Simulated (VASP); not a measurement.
# SiPO4 (I-4) in VASP: notebook

SiPO4 is run at these levels: PBE; tasks: single point.

Everything below comes from runs of VASP 6.6.1. Logs are shortened: lines on timing, memory, paths and dates and some standing lists are left out, and cuts for length are marked.

## (1) The cell of the first run

It takes space group I-4 (No. 82, tetragonal). Conventional cell: a = 4.641 Å, b = 4.641 Å, c = 7.113 Å, α = 90.00°, β = 90.00°, γ = 90.00°. Within 2.2 Å of P (site symmetry -4) lie 4 O at 1.65 Å. Si (site symmetry -4) has 4 O at 1.54 Å within 2.1 Å. O (site symmetry 1) has 1 Si at 1.54 Å and 1 P at 1.65 Å within 2.1 Å.

## (2) Single point, PBE

The input, INCAR:

```
SYSTEM = SiPO4
PREC     = Accurate       ! precision mode
ENCUT    = 600            ! plane-wave cutoff, eV
EDIFF    = 1E-6           ! SCF threshold, eV
ISMEAR   = -1             ! smearing method
SIGMA    = 0.0354         ! smearing width, eV
LREAL    = .FALSE.        ! projectors in reciprocal space
LASPH    = .TRUE.         ! aspherical terms in the spheres
NELM     = 120            ! most SCF steps
ALGO     = Normal         ! electronic algorithm
ISIF     = 2              ! what is computed and relaxed
LWAVE    = .FALSE.        ! write WAVECAR
LCHARG   = .FALSE.        ! write CHGCAR
GGA      = PE             ! functional
NBANDS   = 26             ! bands
GGA_COMPAT= .FALSE.
```

The input, KPOINTS:

```
regular mesh
0
G
  5 5 5
  0 0 0
```

The input, POSCAR:

```
SiPO4
1.0
    0.0000000000      4.6405340000      0.0000000000
    4.6405340000      0.0000000000      0.0000000000
    2.3202670000      2.3202670000     -3.5564570000
P Si O
1 1 4
Direct
    0.0000000000      0.0000000000      0.0000000000
    0.7500000000      0.2500000000      0.5000000000
    0.3910000000      0.2690000000      0.7380000000
    0.7310000000      0.1290000000      0.2620000000
    0.8710000000      0.9930000000      0.7380000000
    0.0070000000      0.6090000000      0.2620000000
```

Potentials or basis: VASP PAW PBE potentials, release 64 (P, Si, O).

On the command line:

```console
$ cat potpaw_PBE.64/P/POTCAR potpaw_PBE.64/Si/POTCAR potpaw_PBE.64/O/POTCAR > POTCAR
$ mpirun -np 1 vasp_std > vasp.out
```

OUTCAR:

```text
SYSTEM = SiPO4
   PREC = Accurate
   ENCUT = 600
   EDIFF = 1E-6
   ISMEAR = -1
   LREAL = .FALSE.
   LASPH = .TRUE.
   NELM = 120
   ISIF = 2
   GGA = PE

 ion  position               nearest neighbor table
   1  0.000  0.000  0.000-   3 1.65   4 1.65   5 1.65   6 1.65   2 2.92   2 2.92   2 2.92   2 2.92

   2  0.750  0.250  0.500-   3 1.54   4 1.54   5 1.54   6 1.54   1 2.92   1 2.92   1 2.92   1 2.92

   3  0.391  0.269  0.738-   2 1.54   1 1.65
   4  0.731  0.129  0.262-   2 1.54   1 1.65
   5  0.871  0.993  0.738-   2 1.54   1 1.65
   6  0.007  0.609  0.262-   2 1.54   1 1.65

  LATTYP: Found a body centered tetragonal cell.
 ALAT       =     4.6405340000
 C/A-ratio  =     1.5327792017

  Lattice vectors:

 A1 = (  -2.3202670000,   2.3202670000,   3.5564570000)
 A2 = (   2.3202670000,  -2.3202670000,   3.5564570000)
 A3 = (   2.3202670000,   2.3202670000,  -3.5564570000)

Analysis of symmetry for initial positions (statically):
=====================================================================
 Subroutine PRICEL returns:
 Original cell was already a primitive cell.

 Routine SETGRP: Setting up the symmetry group for a
 body centered tetragonal supercell.

 Subroutine GETGRP returns: Found  4 space group operations
 (whereof  4 operations were pure point group operations)
 out of a pool of 16 trial point group operations.

The static configuration has the point symmetry S_4 .

Analysis of symmetry for dynamics (positions and initial velocities):
=====================================================================
 Subroutine PRICEL returns:
 Original cell was already a primitive cell.

 Routine SETGRP: Setting up the symmetry group for a
 body centered tetragonal supercell.

 Subroutine GETGRP returns: Found  4 space group operations
 (whereof  4 operations were pure point group operations)
 out of a pool of 16 trial point group operations.

The dynamic configuration has the point symmetry S_4 .

 Subroutine INISYM returns: Found  4 space group operations
 (whereof  4 operations are pure point group operations),
 and found     1 'primitive' translations

----------------------------------------------------------------------------------------

                                     Primitive cell

  volume of cell :      76.5867

  direct lattice vectors                    reciprocal lattice vectors
     0.000000000  4.640534000  0.000000000     0.000000000  0.215492441  0.140589356
     4.640534000  0.000000000  0.000000000     0.215492441  0.000000000  0.140589356
     2.320267000  2.320267000 -3.556457000     0.000000000  0.000000000 -0.281178712

  length of vectors
     4.640534000  4.640534000  4.838973475     0.257298191  0.257298191  0.281178712

  position of ions in fractional coordinates (direct lattice)
     0.000000000  0.000000000  0.000000000
     0.750000000  0.250000000  0.500000000
     0.391000000  0.269000000  0.738000000
     0.731000000  0.129000000  0.262000000
     0.871000000  0.993000000  0.738000000
     0.007000000  0.609000000  0.262000000

  ion indices of the primitive-cell ions
   primitive index   ion index
                 1           1
                 2           2
                 3           3
                 4           4
                 5           5
                 6           6

----------------------------------------------------------------------------------------

 KPOINTS: regular mesh

Automatic generation of k-mesh.
 Grid dimensions read from file:
 generate k-points for:    5    5    5

 Generating k-lattice:

  Cartesian coordinates                     Fractional coordinates (reciprocal lattice)
     0.000000000  0.043098488  0.028117871     0.200000000  0.000000000  0.000000000
     0.043098488  0.000000000  0.028117871     0.000000000  0.200000000  0.000000000
     0.000000000  0.000000000 -0.056235742     0.000000000  0.000000000  0.200000000

  Length of vectors
     0.051459638  0.051459638  0.056235742

  Shift w.r.t. Gamma in fractional coordinates (k-lattice)
     0.000000000  0.000000000  0.000000000

 Subroutine IBZKPT returns following result:
 ===========================================

 Found     21 irreducible k-points:

 Following reciprocal coordinates:
            Coordinates               Weight
  0.000000  0.000000  0.000000      1.000000
  0.200000  0.000000 -0.000000      8.000000
  0.400000  0.000000  0.000000      8.000000
  0.200000  0.200000 -0.000000      8.000000
  0.400000  0.200000  0.000000      8.000000
 -0.200000 -0.400000 -0.000000      8.000000
[... 13 lines left out ...]
  0.000000  0.000000  0.400000      2.000000
 -0.200000  0.000000  0.400000      4.000000
   k-points           NKPTS =     21   k-points in BZ     NKDIM =     21   number of bands    NBANDS=     26
   number of dos      NEDOS =    301   number of ions     NIONS =      6
   total plane-waves  NPLWV =  64000
   dimension x,y,z NGX =    40 NGY =   40 NGZ =   40
   dimension x,y,z NGXF=    80 NGYF=   80 NGZF=   80
   ions per type =               1   1   4
   NGX,Y,Z   is equivalent  to a cutoff of  14.33, 14.33, 13.74 a.u.
   NGXF,Y,Z  is equivalent  to a cutoff of  28.66, 28.66, 27.48 a.u.
 SYSTEM =  SiPO4
   PREC   = accura    normal or accurate (medium, high low for compatibility)
   ISTART =      0    job   : 0-new  1-cont  2-samecut
   ICHARG =      2    charge: 1-file 2-atom 10-const
   ISPIN  =      1    spin polarized calculation?
   LNONCOLLINEAR =      F non collinear calculations
   LSORBIT =      F    spin-orbit coupling
   LASPH  =      T    aspherical Exc in radial PAW
   ENCUT  =  600.0 eV  44.10 Ry    6.64 a.u.   9.27  9.27  9.66*2*pi/ulx,y,z
   NELM   =    120;   NELMIN=  2; NELMDL= -5     # of ELM steps
   EDIFF  = 0.1E-05   stopping-criterion for ELM
   LREAL  =      F    real-space projection
   EDIFFG = 0.1E-04   stopping-criterion for IOM
   NSW    =      0    number of steps for IOM
   IBRION =     -1    ionic relax: 0-MD 1-quasi-New 2-CG
   NFREE  =      0    steps in history (QN), initial steepest desc. (CG)
   ISIF   =      2    stress and relaxation
   ISYM   =      2    0-nonsym 1-usesym 2-fastsym
   POTIM  = 0.5000    time-step for ionic-motion
   TEBEG  =    0.0;   TEEND  =   0.0 temperature during run
   PSTRESS=    0.0 pullay stress
   NELECT =      33.0000    total number of electrons
   NUPDOWN=      -1.0000    fix difference up-down
   EMIN   =  10.00;   EMAX   =-10.00  energy-range for DOS
   EFERMI =   0.00;   METHOD = LEGACY
   ISMEAR =    -1;   SIGMA  =   0.04  broadening in eV -4-tet -1-fermi 0-gaus
   EFERMI_NEDOS =   21; number of points for ismear=-14 and -15
   IALGO  =     38    algorithm
   IMIX   =      4    mixing-type and parameters
     AMIX     =   0.40;   BMIX     =  1.00
     AMIX_MAG =   1.60;   BMIX_MAG =  1.00
  volume/ion in A,a.u.               =      12.76        86.14
  Fermi-wavevector in a.u.,A,eV,Ry     =   1.236502  2.336651 20.802469  1.528938
  Thomas-Fermi vector in A             =   2.371108
   LORBIT       =      0    0 simple, 1 ext, 2 COOP (PROOUT), +10 PAW based schemes
   GGA     = PE    functional components
   LHFCALC =     F    Hartree Fock is set to
   AEXX    =    0.0000 exact exchange contribution
   IVDW    =     0    specifies the selected vdW correction
   LEPSILON=     F    determine dielectric tensor
   LRPA    =     F    only Hartree local field effects (RPA)
 non-spin polarized calculation
  energy-cutoff  :      600.00
  volume of cell :       76.59
 maximum number of plane-waves:      2591
 NGX is ok and might be reduce to    40
   NGX = 19   NGY = 19   NGZ = 19

 number of electron      33.0000007 magnetization

 Free energy of the ion-electron system (eV)
  ---------------------------------------------------
  ext. energy  EPLUGINS =         0.00000000
  ---------------------------------------------------
  free energy    TOTEN  =       -40.24663224 eV

  energy without entropy =      -40.23245228  energy(sigma->0) =      -40.23954226

 E-fermi :   7.3804     XC(G=0):  -9.1811

 val. band max:        7.3395939275   @ k =  -0.2000   0.0000   0.2000
 cond. band min:       7.4089715750   @ k =  -0.2000  -0.4000  -0.0000
 fundamental gap:      0.0693776475
 Fermi energy:         7.3803665854

 k-point     1 :       0.0000    0.0000    0.0000
  band No.  band energies     occupation
      1     -19.5325      2.00000
      2     -16.9353      2.00000
      3     -16.9353      2.00000
      4     -16.7919      2.00000
      5      -9.8884      2.00000
      6      -5.6896      2.00000
[... 18 lines left out ...]
     25      14.6970      0.00000
     26      14.8984      0.00000

 k-point     2 :       0.2000    0.0000   -0.0000
  band No.  band energies     occupation
      1     -19.3864      2.00000
      2     -17.1635      2.00000
      3     -16.9483      2.00000
      4     -16.8431      2.00000
      5      -9.5711      2.00000
      6      -5.7928      2.00000
[... 18 lines left out ...]
     25      14.6128      0.00000
     26      15.3488      0.00000

 k-point     3 :       0.4000    0.0000    0.0000
  band No.  band energies     occupation
      1     -19.0581      2.00000
      2     -17.6626      2.00000
      3     -16.9633      2.00000
      4     -16.8788      2.00000
      5      -8.9980      2.00000
      6      -6.0663      2.00000
[... 18 lines left out ...]
     25      14.4562      0.00000
     26      15.5337      0.00000

 k-point     4 :       0.2000    0.2000   -0.0000
  band No.  band energies     occupation
      1     -19.1636      2.00000
      2     -17.4896      2.00000
      3     -16.9718      2.00000
      4     -16.8866      2.00000
      5      -9.1322      2.00000
      6      -6.0729      2.00000
[... 18 lines left out ...]
     25      14.3725      0.00000
     26      15.1720      0.00000

 k-point     5 :       0.4000    0.2000    0.0000
  band No.  band energies     occupation
      1     -18.8531      2.00000
      2     -17.9063      2.00000
      3     -16.9861      2.00000
      4     -16.9031      2.00000
      5      -8.6784      2.00000
      6      -6.4612      2.00000
[... 18 lines left out ...]
     25      14.0435      0.00000
     26      15.3014      0.00000

 k-point     6 :      -0.2000   -0.4000   -0.0000
  band No.  band energies     occupation
      1     -18.8529      2.00000
      2     -17.9071      2.00000
      3     -16.9802      2.00000
      4     -16.9083      2.00000
      5      -8.6798      2.00000
      6      -6.4546      2.00000
[... 340 lines left out ...]
 k-point    18 :       0.4000    0.2000   -0.2000
  band No.  band energies     occupation
      1     -18.6977      2.00000
      2     -18.0754      2.00000
      3     -17.0004      2.00000
      4     -16.9242      2.00000
      5      -8.4314      2.00000
      6      -6.7142      2.00000
[... 18 lines left out ...]
     25      13.6926      0.00000
     26      14.9798      0.00000

 k-point    19 :      -0.2000   -0.2000    0.2000
  band No.  band energies     occupation
      1     -18.7005      2.00000
      2     -18.0643      2.00000
      3     -16.9920      2.00000
      4     -16.9589      2.00000
      5      -8.3604      2.00000
      6      -6.5715      2.00000
[... 18 lines left out ...]
     25      14.4258      0.00000
     26      14.8257      0.00000

 k-point    20 :       0.0000    0.0000    0.4000
  band No.  band energies     occupation
      1     -18.7753      2.00000
      2     -17.9680      2.00000
      3     -16.9872      2.00000
      4     -16.9872      2.00000
      5      -8.3588      2.00000
      6      -6.4047      2.00000
[... 18 lines left out ...]
     25      14.4988      0.00000
     26      14.8162      0.00000

 k-point    21 :      -0.2000    0.0000    0.4000
  band No.  band energies     occupation
      1     -18.5070      2.00000
      2     -18.2740      2.00000
      3     -16.9993      2.00000
      4     -16.9739      2.00000
      5      -8.1475      2.00000
      6      -6.6590      2.00000
[... 18 lines left out ...]
     25      14.2548      0.00000
     26      14.9415      0.00000

------------------------ aborting loop because EDIFF is reached ----------------------------------------

  FORCE on cell =-STRESS in cart. coord.  units (eV):
  Direction    XX          YY          ZZ          XY          YZ          ZX
  --------------------------------------------------------------------------------------
  -------------------------------------------------------------------------------------
  Total       14.6174030     14.6174030     13.8616150      0.0000005      0.0000000      0.0000000
  in kB      305.7928469    305.7928469    289.9819283      0.0000114      0.0000000      0.0000000
  external PRESSURE =     300.5225407 kB  Pullay stress =       0.0000000 kB

 VOLUME and BASIS-vectors are now :
 -----------------------------------------------------------------------------
  energy-cutoff  :      600.00
  volume of cell :       76.59
      direct lattice vectors                 reciprocal lattice vectors
     0.000000000  4.640534000  0.000000000     0.000000000  0.215492441  0.140589356
     4.640534000  0.000000000  0.000000000     0.215492441  0.000000000  0.140589356
     2.320267000  2.320267000 -3.556457000     0.000000000  0.000000000 -0.281178712

 POSITION                                       TOTAL-FORCE (eV/Angst)
 -----------------------------------------------------------------------------------
      0.00000      0.00000      0.00000         0.000000     -0.000000      0.000000
      2.32027      4.64053     -1.77823         0.000000     -0.000000      0.000000
      2.96066      3.52681     -2.62467         2.286704     -2.986282     -2.566148
      1.20654      4.00014     -0.93179        -2.986282     -2.286704      2.566148
      6.32041      5.75426     -2.62467        -2.286704      2.986282     -2.566148
      3.43400      0.64039     -0.93179         2.986282      2.286704      2.566148
 -----------------------------------------------------------------------------------
    total drift:                                0.000001      0.000000     -0.000001

  FREE ENERGIE OF THE ION-ELECTRON SYSTEM (eV)
  ---------------------------------------------------
  free  energy   TOTEN  =       -40.2466322402 eV

  energy  without entropy=      -40.2324522790  energy(sigma->0) =      -40.23954226
```

Wall time 27 s (1 thread of Intel Xeon 6975P-C (Granite Rapids), shared host); peak memory 0.24 GiB.

What came out:

| Item | Value |
| --- | --- |
| Free energy | -40.2466 eV |
| Pressure | 30.1 GPa |
| Largest force | 4.553 eV/Å |

Forces on the atoms (eV/Å):
```
P    0.000  0.000  0.000
Si   0.000  0.000  0.000
O    2.287 -2.986 -2.566
O   -2.986 -2.287  2.566
O   -2.287  2.986 -2.566
O    2.986  2.287  2.566
```

Caveat: an odd number of electrons without spin polarisation forces a metal; a magnetic or distorted state may lie lower.

## (3) Single point, PBE

The input, INCAR:

```
PREC     = Accurate       # precision mode
ENCUT    = 600            # plane-wave cutoff, eV
EDIFF    = 1E-6           # SCF threshold, eV
ISMEAR   = -4             # smearing method
SIGMA    = 0.1            # smearing width, eV
LREAL    = F              # projectors in reciprocal space
LASPH    = T              # aspherical terms in the spheres
NELM     = 120            # most SCF steps
ALGO     = Normal         # electronic algorithm
ISIF     = 2              # what is computed and relaxed
LWAVE    = F              # write WAVECAR
LCHARG   = F              # write CHGCAR
GGA      = PE             # functional
NBANDS   = 26             # bands
GGA_COMPAT= F
```

The input, KPOINTS:

```
regular mesh
0
Gamma
  5 5 5
```

POSCAR is that of step 2.

Potentials or basis: VASP PAW PBE potentials, release 64 (P, Si, O).

On the command line:

```console
$ cat potpaw_PBE.64/P/POTCAR potpaw_PBE.64/Si/POTCAR potpaw_PBE.64/O/POTCAR > POTCAR
$ mpirun -np 1 vasp_std > vasp.out
```

Run time: 27 s. Hardware: 1 thread of Intel Xeon 6975P-C (Granite Rapids), shared host; peak memory 0.24 GiB.

It converged, with:

```
Free energy   : -40.2095 eV
Pressure      : 30.2 GPa
Largest force : 4.505 eV/Å
```

Forces on the atoms (eV/Å):
```
P    0.000  0.000  0.000
Si   0.000  0.000  0.000
O    2.302 -2.928 -2.534
O   -2.928 -2.302  2.534
O   -2.302  2.928 -2.534
O    2.928  2.302  2.534
```

Stress tensor (GPa, compression positive):
```
30.72  0.00  0.00
 0.00 30.72  0.00
 0.00  0.00 29.07
```

Levels at points of the mesh, in eV from the Fermi level:
```tsv
k point	band 12	band 13	band 14	band 15	band 16	band 17	band 18	band 19	band 20	band 21
(0.00, 0.00, 0.00)	-8.42	-8.42	-8.31	-7.16	-7.16	-1.39	0.61	2.61	2.61	2.89
```

Caveat: an odd number of electrons without spin polarisation forces a metal; a magnetic or distorted state may lie lower.

(Part 1 of 2 ends here.)
